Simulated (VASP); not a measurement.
# HfS2 in VASP: single point with PBE+D3(BJ)

Aim: the single point of HfS2 with PBE+D3(BJ).

Everything below comes from runs of VASP 6.6.1. Logs are shortened: lines on timing, memory, paths and dates and some standing lists are left out, and cuts for length are marked.

### Step 1. The cell of the first run

The cell holds a slab with vacuum, 3 atoms: a = 3.618 Å, b = 3.618 Å, c = 23.540 Å, α = 90.00°, β = 90.00°, γ = 120.00°.

### Step 2. Single point, PBE+D3(BJ)

INCAR reads:

```
SYSTEM = HfS2
PREC = Accurate
ENCUT = 400
EDIFF = 1E-6
ISMEAR = 0
SIGMA = 0.04
LREAL = .False.
LASPH = .True.
NELM = 120
ALGO = Normal
ISIF = 2
LWAVE = .False.
LCHARG = .False.
LDIPOL = .True.
IDIPOL = 3
DIPOL = 0.5 0.5 0.386
GGA = PE
IVDW = 12
NBANDS = 18
GGA_COMPAT = .False.
NELMDL = -8
```

KPOINTS reads:

```
regular mesh
0
Gamma
  12 12 1
  0 0 0
```

POSCAR reads:

```
HfS2
1.0
    3.6178544259      0.0000000000      0.0000000000
   -1.8089272130      3.1331538400      0.0000000000
    0.0000000000      0.0000000000     23.5400000000
S Hf
2 1
Direct
    0.3333333333      0.6666666667      0.3244126587
    0.6666666667      0.3333333333      0.4478655023
    0.0000000000      0.0000000000      0.3862478700
```

Potentials or basis: VASP PAW PBE potentials, release 64 (S, Hf_pv).

Launch:

```bash
cat potpaw_PBE.64/S/POTCAR potpaw_PBE.64/Hf_pv/POTCAR > POTCAR
mpirun -np 1 vasp_std > vasp.out
```

OUTCAR:

```text
SYSTEM = HfS2
   PREC = Accurate
   ENCUT = 400
   EDIFF = 1E-6
   ISMEAR = 0
   LREAL = .False.
   LASPH = .True.
   NELM = 120
   ISIF = 2
   GGA = PE
   IVDW = 12
   NELMDL = -8
 IVDW          = 12

 ion  position               nearest neighbor table
   1  0.333  0.667  0.324-   3 2.55   3 2.55   3 2.55
   2  0.667  0.333  0.448-   3 2.54   3 2.54   3 2.54
   3  0.000  0.000  0.386-   2 2.54   2 2.54   2 2.54   1 2.55   1 2.55   1 2.55

  LATTYP: Found a hexagonal cell.
 ALAT       =     3.6178544259
 C/A-ratio  =     6.5066189041

  Lattice vectors:

 A1 = (   3.6178544259,   0.0000000000,   0.0000000000)
 A2 = (  -1.8089272130,   3.1331538400,   0.0000000000)
 A3 = (   0.0000000000,   0.0000000000,  23.5400000000)

Analysis of symmetry for initial positions (statically):
=====================================================================
 Subroutine PRICEL returns:
 Original cell was already a primitive cell.

 Routine SETGRP: Setting up the symmetry group for a
 hexagonal supercell.

 Subroutine GETGRP returns: Found  6 space group operations
 (whereof  6 operations were pure point group operations)
 out of a pool of 24 trial point group operations.

The static configuration has the point symmetry C_3v.

Analysis of symmetry for dynamics (positions and initial velocities):
=====================================================================
 Subroutine PRICEL returns:
 Original cell was already a primitive cell.

 Routine SETGRP: Setting up the symmetry group for a
 hexagonal supercell.

 Subroutine GETGRP returns: Found  6 space group operations
 (whereof  6 operations were pure point group operations)
 out of a pool of 24 trial point group operations.

The dynamic configuration has the point symmetry C_3v.

 Subroutine INISYM returns: Found  6 space group operations
 (whereof  6 operations are pure point group operations),
 and found     1 'primitive' translations

----------------------------------------------------------------------------------------

                                     Primitive cell

  volume of cell :     266.8328

  direct lattice vectors                    reciprocal lattice vectors
     3.617854426  0.000000000  0.000000000     0.276406920  0.159583610  0.000000000
    -1.808927213  3.133153840  0.000000000     0.000000000  0.319167220  0.000000000
     0.000000000  0.000000000 23.540000000     0.000000000  0.000000000  0.042480884

  length of vectors
     3.617854426  3.617854426 23.540000000     0.319167220  0.319167220  0.042480884

  position of ions in fractional coordinates (direct lattice)
     0.333333333  0.666666667  0.324412659
     0.666666667  0.333333333  0.447865502
     0.000000000  0.000000000  0.386247870

  ion indices of the primitive-cell ions
   primitive index   ion index
                 1           1
                 2           2
                 3           3

----------------------------------------------------------------------------------------

 KPOINTS: regular mesh

Automatic generation of k-mesh.
 Grid dimensions read from file:
 generate k-points for:   12   12    1

 Generating k-lattice:

  Cartesian coordinates                     Fractional coordinates (reciprocal lattice)
     0.023033910  0.013298634  0.000000000     0.083333333  0.000000000  0.000000000
     0.000000000  0.026597268  0.000000000     0.000000000  0.083333333  0.000000000
     0.000000000  0.000000000  0.042480884     0.000000000  0.000000000  1.000000000

  Length of vectors
     0.026597268  0.026597268  0.042480884

  Shift w.r.t. Gamma in fractional coordinates (k-lattice)
     0.000000000  0.000000000  0.000000000

 Subroutine IBZKPT returns following result:
 ===========================================

 Found     19 irreducible k-points:

 Following reciprocal coordinates:
            Coordinates               Weight
  0.000000  0.000000  0.000000      1.000000
  0.083333 -0.000000  0.000000      6.000000
  0.166667 -0.000000  0.000000      6.000000
  0.250000  0.000000  0.000000      6.000000
  0.333333 -0.000000  0.000000      6.000000
  0.416667  0.000000  0.000000      6.000000
[... 11 lines left out ...]
  0.333333  0.250000  0.000000     12.000000
  0.333333  0.333333  0.000000      2.000000
   k-points           NKPTS =     19   k-points in BZ     NKDIM =     19   number of bands    NBANDS=     18
   number of dos      NEDOS =    301   number of ions     NIONS =      3
   total plane-waves  NPLWV =  92160
   dimension x,y,z NGX =    24 NGY =   24 NGZ =  160
   dimension x,y,z NGXF=    48 NGYF=   48 NGZF=  320
   ions per type =               2   1
   NGX,Y,Z   is equivalent  to a cutoff of  11.03, 11.03, 11.30 a.u.
   NGXF,Y,Z  is equivalent  to a cutoff of  22.06, 22.06, 22.60 a.u.
 SYSTEM =  HfS2
   PREC   = accura    normal or accurate (medium, high low for compatibility)
   ISTART =      0    job   : 0-new  1-cont  2-samecut
   ICHARG =      2    charge: 1-file 2-atom 10-const
   ISPIN  =      1    spin polarized calculation?
   LNONCOLLINEAR =      F non collinear calculations
   LSORBIT =      F    spin-orbit coupling
   LASPH  =      T    aspherical Exc in radial PAW
   ENCUT  =  400.0 eV  29.40 Ry    5.42 a.u.   5.90  5.90 38.39*2*pi/ulx,y,z
   NELM   =    120;   NELMIN=  2; NELMDL= -8     # of ELM steps
   EDIFF  = 0.1E-05   stopping-criterion for ELM
   LREAL  =      F    real-space projection
   EDIFFG = 0.1E-04   stopping-criterion for IOM
   NSW    =      0    number of steps for IOM
   IBRION =     -1    ionic relax: 0-MD 1-quasi-New 2-CG
   NFREE  =      0    steps in history (QN), initial steepest desc. (CG)
   ISIF   =      2    stress and relaxation
   ISYM   =      2    0-nonsym 1-usesym 2-fastsym
   POTIM  = 0.5000    time-step for ionic-motion
   TEBEG  =    0.0;   TEEND  =   0.0 temperature during run
   PSTRESS=    0.0 pullay stress
   NELECT =      22.0000    total number of electrons
   NUPDOWN=      -1.0000    fix difference up-down
   EMIN   =  10.00;   EMAX   =-10.00  energy-range for DOS
   EFERMI =   0.00;   METHOD = LEGACY
   ISMEAR =     0;   SIGMA  =   0.04  broadening in eV -4-tet -1-fermi 0-gaus
   EFERMI_NEDOS =   21; number of points for ismear=-14 and -15
   IALGO  =     38    algorithm
   IMIX   =      4    mixing-type and parameters
     AMIX     =   0.40;   BMIX     =  1.00
     AMIX_MAG =   1.60;   BMIX_MAG =  1.00
  volume/ion in A,a.u.               =      88.94       600.23
  Fermi-wavevector in a.u.,A,eV,Ry     =   0.712529  1.346485  6.907648  0.507698
  Thomas-Fermi vector in A             =   1.799928
   LORBIT       =      0    0 simple, 1 ext, 2 COOP (PROOUT), +10 PAW based schemes
   GGA     = PE    functional components
   LHFCALC =     F    Hartree Fock is set to
   AEXX    =    0.0000 exact exchange contribution
   IVDW    =    12    specifies the selected vdW correction
   LEPSILON=     F    determine dielectric tensor
   LRPA    =     F    only Hartree local field effects (RPA)
 non-spin polarized calculation
 Gauss-broadening in eV      SIGMA  =   0.04
  energy-cutoff  :      400.00
  volume of cell :      266.83
 maximum number of plane-waves:      4872
 NGX is ok and might be reduce to    24
   NGX = 11   NGY = 11   NGZ = 77

 number of electron      22.0000004 magnetization

 dipolmoment           0.000000      0.000000     -0.001062 electrons x Angstroem

 Free energy of the ion-electron system (eV)
  ---------------------------------------------------
  ext. energy  EPLUGINS =         0.00000000
  ---------------------------------------------------
  free energy    TOTEN  =       -22.91887637 eV

  energy without entropy =      -22.91887637  energy(sigma->0) =      -22.91887637

 E-fermi :  -3.7556     XC(G=0):  -2.8363

 val. band max:       -3.9560837710   @ k =   0.0000   0.0000   0.0000
 cond. band min:      -2.7239254548   @ k =   0.5000   0.0000   0.0000
 fundamental gap:      1.2321583162
 Fermi energy:        -3.7555797950

 k-point     1 :       0.0000    0.0000    0.0000
  band No.  band energies     occupation
      1     -34.6033      2.00000
      2     -34.4906      2.00000
      3     -34.4906      2.00000
      4     -16.8105      2.00000
      5     -15.4164      2.00000
      6      -8.0703      2.00000
[... 10 lines left out ...]
     17       1.7716      0.00000
     18       2.0054      0.00000

 k-point     2 :       0.0833   -0.0000    0.0000
  band No.  band energies     occupation
      1     -34.6007      2.00000
      2     -34.5041      2.00000
      3     -34.4936      2.00000
      4     -16.7293      2.00000
      5     -15.4211      2.00000
      6      -7.9801      2.00000
[... 10 lines left out ...]
     17       1.7286      0.00000
     18       2.1717      0.00000

 k-point     3 :       0.1667   -0.0000    0.0000
  band No.  band energies     occupation
      1     -34.5936      2.00000
      2     -34.5408      2.00000
      3     -34.5019      2.00000
      4     -16.5010      2.00000
      5     -15.4329      2.00000
      6      -7.7383      2.00000
[... 10 lines left out ...]
     17       2.1895      0.00000
     18       2.5779      0.00000

 k-point     4 :       0.2500    0.0000    0.0000
  band No.  band energies     occupation
      1     -34.5918      2.00000
      2     -34.5825      2.00000
      3     -34.5132      2.00000
      4     -16.1752      2.00000
      5     -15.4410      2.00000
      6      -7.5807      2.00000
[... 10 lines left out ...]
     17       2.8090      0.00000
     18       3.0988      0.00000

 k-point     5 :       0.3333   -0.0000    0.0000
  band No.  band energies     occupation
      1     -34.6398      2.00000
      2     -34.5737      2.00000
      3     -34.5244      2.00000
      4     -15.8580      2.00000
      5     -15.4060      2.00000
      6      -7.9827      2.00000
[... 10 lines left out ...]
     17       2.7474      0.00000
     18       3.6565      0.00000

 k-point     6 :       0.4167    0.0000    0.0000
  band No.  band energies     occupation
      1     -34.6753      2.00000
      2     -34.5665      2.00000
      3     -34.5326      2.00000
      4     -15.7056      2.00000
      5     -15.2688      2.00000
      6      -8.5092      2.00000
[... 10 lines left out ...]
     17       2.7776      0.00000
     18       2.9606      0.00000

 k-point     7 :       0.5000    0.0000    0.0000
  band No.  band energies     occupation
      1     -34.6882      2.00000
      2     -34.5639      2.00000
      3     -34.5356      2.00000
      4     -15.6797      2.00000
      5     -15.1798      2.00000
      6      -8.7223      2.00000
[... 10 lines left out ...]
     17       2.4764      0.00000
     18       3.5103      0.00000

 k-point     8 :       0.0833    0.0833    0.0000
  band No.  band energies     occupation
      1     -34.5958      2.00000
      2     -34.5285      2.00000
      3     -34.4999      2.00000
      4     -16.5743      2.00000
      5     -15.4295      2.00000
      6      -7.8106      2.00000
[... 10 lines left out ...]
     17       2.0718      0.00000
     18       2.4545      0.00000
[... 124 lines left out ...]
     17       3.6105      0.00000
     18       3.9376      0.00000

 k-point    15 :       0.3333    0.1667    0.0000
  band No.  band energies     occupation
      1     -34.6627      2.00000
      2     -34.5654      2.00000
      3     -34.5605      2.00000
      4     -15.5638      2.00000
      5     -15.3138      2.00000
      6      -8.2269      2.00000
[... 10 lines left out ...]
     17       3.3270      0.00000
     18       3.8270      0.00000

 k-point    16 :       0.4167    0.1667    0.0000
  band No.  band energies     occupation
      1     -34.6712      2.00000
      2     -34.5672      2.00000
      3     -34.5618      2.00000
      4     -15.5503      2.00000
      5     -15.2280      2.00000
      6      -8.3961      2.00000
[... 10 lines left out ...]
     17       3.4804      0.00000
     18       3.6888      0.00000

 k-point    17 :       0.2500    0.2500    0.0000
  band No.  band energies     occupation
      1     -34.6504      2.00000
      2     -34.5752      2.00000
      3     -34.5633      2.00000
      4     -15.4571      2.00000
      5     -15.4265      2.00000
      6      -7.9382      2.00000
[... 10 lines left out ...]
     17       3.9263      0.00000
     18       4.1310      0.00000

 k-point    18 :       0.3333    0.2500    0.0000
  band No.  band energies     occupation
      1     -34.6519      2.00000
      2     -34.5948      2.00000
      3     -34.5606      2.00000
      4     -15.4318      2.00000
      5     -15.2999      2.00000
      6      -8.0191      2.00000
[... 10 lines left out ...]
     17       3.9185      0.00000
     18       4.3548      0.00000

 k-point    19 :       0.3333    0.3333    0.0000
  band No.  band energies     occupation
      1     -34.6275      2.00000
      2     -34.6272      2.00000
      3     -34.5594      2.00000
      4     -15.3489      2.00000
      5     -15.3291      2.00000
      6      -7.6984      2.00000
[... 10 lines left out ...]
     17       4.0089      0.00000
     18       5.2013      0.00000

------------------------ aborting loop because EDIFF is reached ----------------------------------------

 vacuum level on the upper side and lower side of the slab       (xc-potential included)        -0.088        -0.068

 Edisp (eV)   -0.68613

 E8    (eV) :    -0.3149

  FORCE on cell =-STRESS in cart. coord.  units (eV):
  Direction    XX          YY          ZZ          XY          YZ          ZX
  --------------------------------------------------------------------------------------
  -------------------------------------------------------------------------------------
  Total      -0.20685    -0.20685    -0.12069     0.00000     0.00000    -0.00000
  in kB      -1.24199    -1.24199    -0.72468     0.00000     0.00000    -0.00000
  external pressure =       -1.07 kB  Pullay stress =        0.00 kB

 VOLUME and BASIS-vectors are now :
 -----------------------------------------------------------------------------
  energy-cutoff  :      400.00
  volume of cell :      266.83
      direct lattice vectors                 reciprocal lattice vectors
     3.617854426  0.000000000  0.000000000     0.276406920  0.159583610  0.000000000
    -1.808927213  3.133153840  0.000000000     0.000000000  0.319167220  0.000000000
     0.000000000  0.000000000 23.540000000     0.000000000  0.000000000  0.042480884

 POSITION                                       TOTAL-FORCE (eV/Angst)
 -----------------------------------------------------------------------------------
     -0.00000      2.08877      7.63667        -0.000000      0.000000      0.055065
      1.80893      1.04438     10.54275         0.000000     -0.000000     -0.009249
      0.00000      0.00000      9.09227        -0.000000      0.000000     -0.045816
 -----------------------------------------------------------------------------------
    total drift:                               -0.000000      0.000000     -0.000215

  FREE ENERGIE OF THE ION-ELECTRON SYSTEM (eV)
  ---------------------------------------------------
  free  energy   TOTEN  =       -23.6050106551 eV

  energy  without entropy=      -23.6050106551  energy(sigma->0) =      -23.60501066

 vacuum level on the upper side and lower side of the slab         2.293         2.311
```

Wall time 80 s (1 thread of Intel Xeon 8481C, shared host); peak memory 0.3 GiB.

What came out:

| Item | Value |
| --- | --- |
| Free energy | -23.6050 eV |
| Largest force | 0.055 eV/Å |
| Band gap on the k mesh | 1.23 eV (least direct gap 2.08 eV) |
| Dispersion energy per atom | -0.229 eV |

Forces on the atoms (eV/Å):
```
S    0.000  0.000  0.055
S    0.000  0.000 -0.009
Hf   0.000  0.000 -0.046
```

Levels at points of the mesh, in eV from the valence-band top:
```tsv
k point	band 9	band 10	band 11	band 12	band 13	band 14
(0.00, 0.00, 0.00)	-0.93	0.00	0.00	2.08	2.08	2.78
(0.50, 0.00, 0.00)	-2.33	-1.32	-1.04	1.23	4.18	4.27
```

Caveat: spin-orbit coupling is left out, which moves the levels of the heavy elements.
